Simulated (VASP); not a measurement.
# CoSi2 in VASP: notebook

Runs on CoSi2. Level: PBE. Tasks: single point.

All numbers are computed with VASP 6.6.1; they aren't measurements. Logs are shortened: lines on timing, memory, paths and dates and some standing lists are left out, and cuts for length are marked.

## (1) The cell of the first run

The structure is tetragonal, space group I4/mmm (No. 139). The conventional cell has a = 3.847 Å, b = 3.847 Å, c = 5.269 Å, α = 90.00°, β = 90.00°, γ = 90.00°. Co (site symmetry 4/mmm) has 8 Si at 2.33 Å within 3.1 Å. Within 3.1 Å of Si (site symmetry -4m2) lie 4 Co at 2.33 Å and 6 Si at 2.63 to 2.72 Å.

## (2) Single point, PBE (biaxial strain in the a-b plane: +1.5 %, then relaxed in part)

File INCAR:

```
  ALGO = Normal
  EDIFF = 1E-6
  ENCUT = 520
  GGA = PE
  ISIF = 2
  ISMEAR = 0
  LASPH = T
  LCHARG = T
  LELF = T
  LREAL = F
  LVHAR = T
  LWAVE = F
  NBANDS = 26
  NELM = 100
  PREC = Accurate
  SIGMA = 0.1
```

File KPOINTS:

```
k-points
0
Gamma
  10 10 8
```

File POSCAR:

```
CoSi2
1.0
    2.7201381442      2.7201381442      0.0000000000
   -2.7201381442      2.7201381442      0.0000000000
    0.0000000000      0.0000000000      5.2693669901
Co Si
2 4
Direct
    0.0000000000      0.0000000000      0.0000000000
    0.5000000000      0.5000000000      0.5000000000
    0.0000000000      0.5000000000      0.7500000000
    0.5000000000      0.0000000000      0.7500000000
    0.5000000000      0.0000000000      0.2500000000
    0.0000000000      0.5000000000      0.2500000000
```

Potentials or basis: VASP PAW PBE potentials, release 64 (Co, Si).

Run with:

```
$ cat potpaw_PBE.64/Co/POTCAR potpaw_PBE.64/Si/POTCAR > POTCAR
$ mpirun -np 1 vasp_std > vasp.out
```

OUTCAR:

```text
EDIFF = 1E-6
   ENCUT = 520
   GGA = PE
   ISIF = 2
   ISMEAR = 0
   LASPH = T
   LREAL = F
   NELM = 100
   PREC = Accurate

 ion  position               nearest neighbor table
   1  0.000  0.000  0.000-   3 2.33   4 2.33   5 2.33   6 2.33   3 2.33   6 2.33   4 2.33   5 2.33

   2  0.500  0.500  0.500-   3 2.33   4 2.33   5 2.33   6 2.33   4 2.33   5 2.33   3 2.33   6 2.33

   3  0.000  0.500  0.750-   1 2.33   2 2.33   1 2.33   2 2.33   6 2.63   6 2.63   4 2.72   4 2.72
                             4 2.72   4 2.72
   4  0.500  0.000  0.750-   1 2.33   2 2.33   2 2.33   1 2.33   5 2.63   5 2.63   3 2.72   3 2.72
                             3 2.72   3 2.72
   5  0.500  0.000  0.250-   1 2.33   2 2.33   2 2.33   1 2.33   4 2.63   4 2.63   6 2.72   6 2.72
                             6 2.72   6 2.72
   6  0.000  0.500  0.250-   1 2.33   2 2.33   1 2.33   2 2.33   3 2.63   3 2.63   5 2.72   5 2.72
                             5 2.72   5 2.72

  LATTYP: Found a simple tetragonal cell.
 ALAT       =     3.8468562551
 C/A-ratio  =     1.3697852586

  Lattice vectors:

 A1 = (   2.7201381442,   2.7201381442,   0.0000000000)
 A2 = (  -2.7201381442,   2.7201381442,   0.0000000000)
 A3 = (   0.0000000000,   0.0000000000,   5.2693669901)

Analysis of symmetry for initial positions (statically):
=====================================================================
 Subroutine PRICEL returns following result:

  LATTYP: Found a body centered tetragonal cell.
 ALAT       =     3.8468562551
 C/A-ratio  =     1.3697852586

  Lattice vectors:

 A1 = (   0.0000000000,  -2.7201381442,  -2.6346834950)
 A2 = (   0.0000000000,   2.7201381442,  -2.6346834950)
 A3 = (   2.7201381442,   0.0000000000,   2.6346834950)

   2 primitive cells build up your supercell.

 Routine SETGRP: Setting up the symmetry group for a
 simple tetragonal supercell.

 Subroutine GETGRP returns: Found 16 space group operations
 (whereof 16 operations were pure point group operations)
 out of a pool of 16 trial point group operations.

The static configuration has the point symmetry D_4h.

Analysis of symmetry for dynamics (positions and initial velocities):
=====================================================================
 Subroutine PRICEL returns following result:

  LATTYP: Found a body centered tetragonal cell.
 ALAT       =     3.8468562551
 C/A-ratio  =     1.3697852586

  Lattice vectors:

[... 115 lines left out ...]
   EDIFF  = 0.1E-05   stopping-criterion for ELM
   LREAL  =      F    real-space projection
   EDIFFG = 0.1E-04   stopping-criterion for IOM
   NSW    =      0    number of steps for IOM
   IBRION =     -1    ionic relax: 0-MD 1-quasi-New 2-CG
   NFREE  =      0    steps in history (QN), initial steepest desc. (CG)
   ISIF   =      2    stress and relaxation
   ISYM   =      2    0-nonsym 1-usesym 2-fastsym
   POTIM  = 0.5000    time-step for ionic-motion
   TEBEG  =    0.0;   TEEND  =   0.0 temperature during run
   PSTRESS=    0.0 pullay stress
   NELECT =      34.0000    total number of electrons
   NUPDOWN=      -1.0000    fix difference up-down
   EMIN   =  10.00;   EMAX   =-10.00  energy-range for DOS
   EFERMI =   0.00;   METHOD = LEGACY
   ISMEAR =     0;   SIGMA  =   0.10  broadening in eV -4-tet -1-fermi 0-gaus
   EFERMI_NEDOS =   21; number of points for ismear=-14 and -15
   IALGO  =     38    algorithm
   IMIX   =      4    mixing-type and parameters
     AMIX     =   0.40;   BMIX     =  1.00
     AMIX_MAG =   1.60;   BMIX_MAG =  1.00
  volume/ion in A,a.u.               =      13.00        87.70
  Fermi-wavevector in a.u.,A,eV,Ry     =   1.241398  2.345902 20.967514  1.541069
  Thomas-Fermi vector in A             =   2.375797
   LORBIT       =      0    0 simple, 1 ext, 2 COOP (PROOUT), +10 PAW based schemes
   GGA     = PE    functional components
   LHFCALC =     F    Hartree Fock is set to
   AEXX    =    0.0000 exact exchange contribution
   IVDW    =     0    specifies the selected vdW correction
   LEPSILON=     F    determine dielectric tensor
   LRPA    =     F    only Hartree local field effects (RPA)
 non-spin polarized calculation
 Gauss-broadening in eV      SIGMA  =   0.10
  energy-cutoff  :      520.00
  volume of cell :       77.98
 maximum number of plane-waves:      2124
 NGX is ok and might be reduce to    30
   NGX = 15   NGY = 15   NGZ = 19

 number of electron      34.0000001 magnetization

 Free energy of the ion-electron system (eV)
  ---------------------------------------------------
  ext. energy  EPLUGINS =         0.00000000
  ---------------------------------------------------
  free energy    TOTEN  =       -38.57262740 eV

  energy without entropy =      -38.56205348  energy(sigma->0) =      -38.56734044

 E-fermi :   9.8699     XC(G=0): -11.6780

 val. band max:        9.8630195526   @ k =   0.2000   0.2000   0.3750
 cond. band min:       9.8720152571   @ k =   0.2000   0.2000   0.1250
 fundamental gap:      0.0089957045
 Fermi energy:         9.8698675245

 k-point     1 :       0.0000    0.0000    0.0000
  band No.  band energies     occupation
      1      -3.1212      2.00000
      2       1.2127      2.00000
      3       2.8035      2.00000
      4       3.2332      2.00000
      5       5.7782      2.00000
      6       5.9393      2.00000
[... 685 lines left out ...]
     25      15.3194      0.00000
     26      15.9170      0.00000

 [... further k-points ...]

------------------------ aborting loop because EDIFF is reached ----------------------------------------

  FORCE on cell =-STRESS in cart. coord.  units (eV):
  Direction    XX          YY          ZZ          XY          YZ          ZX
  --------------------------------------------------------------------------------------
  -------------------------------------------------------------------------------------
  Total       -1.6581665     -1.6581665     -0.0920899      0.0000000      0.0000000     -0.0000000
  in kB      -34.0697045    -34.0697045     -1.8921345      0.0000000      0.0000000     -0.0000000
  external PRESSURE =     -23.3438478 kB  Pullay stress =       0.0000000 kB

 VOLUME and BASIS-vectors are now :
 -----------------------------------------------------------------------------
  energy-cutoff  :      520.00
  volume of cell :       77.98
      direct lattice vectors                 reciprocal lattice vectors
     2.720138144  2.720138144  0.000000000     0.183814194  0.183814194  0.000000000
    -2.720138144  2.720138144  0.000000000    -0.183814194  0.183814194  0.000000000
     0.000000000  0.000000000  5.269366990     0.000000000  0.000000000  0.189776116

 POSITION                                       TOTAL-FORCE (eV/Angst)
 -----------------------------------------------------------------------------------
      0.00000      0.00000      0.00000        -0.000000      0.000000      0.000000
      0.00000      2.72014      2.63468         0.000000      0.000000     -0.000000
     -1.36007      1.36007      3.95203        -0.000000     -0.000000      0.000000
      1.36007      1.36007      3.95203        -0.000000     -0.000000      0.000000
      1.36007      1.36007      1.31734        -0.000000     -0.000000      0.000000
     -1.36007      1.36007      1.31734        -0.000000     -0.000000      0.000000
 -----------------------------------------------------------------------------------
    total drift:                               -0.000000      0.000000      0.000000

  FREE ENERGIE OF THE ION-ELECTRON SYSTEM (eV)
  ---------------------------------------------------
  free  energy   TOTEN  =       -38.5726274048 eV

  energy  without entropy=      -38.5620534843  energy(sigma->0) =      -38.56734044
```

It took 95 s on 1 thread of Intel Xeon 6975P-C (Granite Rapids), shared host; peak memory 0.3 GiB.

Results:

- Free energy: -38.5726 eV
- Pressure: -2.3 GPa
- Band gap on the k mesh: zero (bands 17 and 18 overlap by 2.81 eV)

Caveat: the cell differs from its parent crystal (biaxial strain in the a-b plane: +1.5 %, then relaxed in part); the run has no spin polarisation. Spin polarisation is off, so any magnetic state and its effect on volume and gap are missing.

## (3) Single point, PBE (uniaxial strain along a: -1.5 %)

File INCAR:

```
PREC = Accurate
ENCUT = 520
EDIFF = 1E-7
ISMEAR = 0
SIGMA = 0.1
LREAL = F
LASPH = T
NELM = 60
ALGO = Normal
ISIF = 2
LWAVE = F
LCHARG = F
GGA = PE
NBANDS = 26
```

File KPOINTS:

```
Automatic mesh
0
Gamma
  10 10 8
```

POSCAR, as its differences from that of step 2:

```diff
@@ -2,5 +2,5 @@
 1.0
-    2.7201381442      2.7201381442      0.0000000000
-   -2.7201381442      2.7201381442      0.0000000000
-    0.0000000000      0.0000000000      5.2693669901
+    2.6397399745      2.6397399745      0.0000000000
+   -2.6899888319      2.6899888319      0.0000000000
+    0.0000000000      0.0000000000      5.3799776637
 Co Si
```

Potentials or basis: VASP PAW PBE potentials, release 64 (Co, Si).

Run with:

```
$ cat potpaw_PBE.64/Co/POTCAR potpaw_PBE.64/Si/POTCAR > POTCAR
$ mpirun -np 1 vasp_std > vasp.out
```

Wall time 7.4 min (1 thread of Intel Xeon 8259CL, shared host); peak memory 0.4 GiB.

The run converged. Its results:

```yaml
Free_energy: -38.5829 eV
Pressure: 1.3 GPa
Largest_force: 0.174 eV/Å
Band_gap_on_the_k_mesh: zero (bands 17 and 18 overlap by 3.12 eV)
```

Forces on the atoms (eV/Å):
```
Co   0.000  0.000  0.000
Co   0.000  0.000  0.000
Si   0.000  0.000  0.174
Si   0.000  0.000 -0.174
Si   0.000  0.000  0.174
Si   0.000  0.000 -0.174
```

Stress tensor (GPa, compression positive):
```
1.50 2.89 0.00
2.89 1.50 0.00
0.00 0.00 0.84
```

Levels at points of the mesh, in eV from the Fermi level:
| k point | band 14 | band 15 | band 16 | band 17 | band 18 | band 19 | band 20 | band 21 |
| --- | --- | --- | --- | --- | --- | --- | --- | --- |
| (0.00, 0.00, 0.00) | -1.89 | -1.32 | 0.81 | 1.64 | 2.99 | 3.31 | 3.37 | 3.41 |
| (0.50, 0.00, 0.00) | -1.51 | -1.13 | -1.13 | 0.28 | 0.28 | 2.47 | 2.47 | 4.06 |
| (0.00, 0.50, 0.00) | -1.51 | -1.08 | -1.08 | 0.37 | 0.37 | 2.69 | 2.69 | 4.26 |
| (0.50, 0.50, 0.00) | -1.93 | -1.90 | -1.90 | -1.33 | -1.33 | 1.59 | 1.59 | 2.93 |
| (0.00, 0.00, 0.50) | -0.34 | -0.30 | -0.30 | -0.24 | -0.24 | 1.46 | 1.46 | 3.29 |
| (0.50, 0.00, 0.50) | -1.61 | -0.53 | -0.53 | -0.52 | -0.52 | 2.64 | 2.64 | 3.38 |
| (0.00, 0.50, 0.50) | -1.63 | -0.48 | -0.48 | -0.33 | -0.33 | 2.82 | 2.82 | 3.45 |
| (0.50, 0.50, 0.50) | -1.92 | -1.43 | -1.43 | -0.69 | -0.69 | 3.57 | 3.57 | 3.66 |

Caveat: the cell differs from its parent crystal (uniaxial strain along a: -1.5 %); the run has no spin polarisation. Spin polarisation is off, so any magnetic state and its effect on volume and gap are missing.

[end of part 1 of 2]
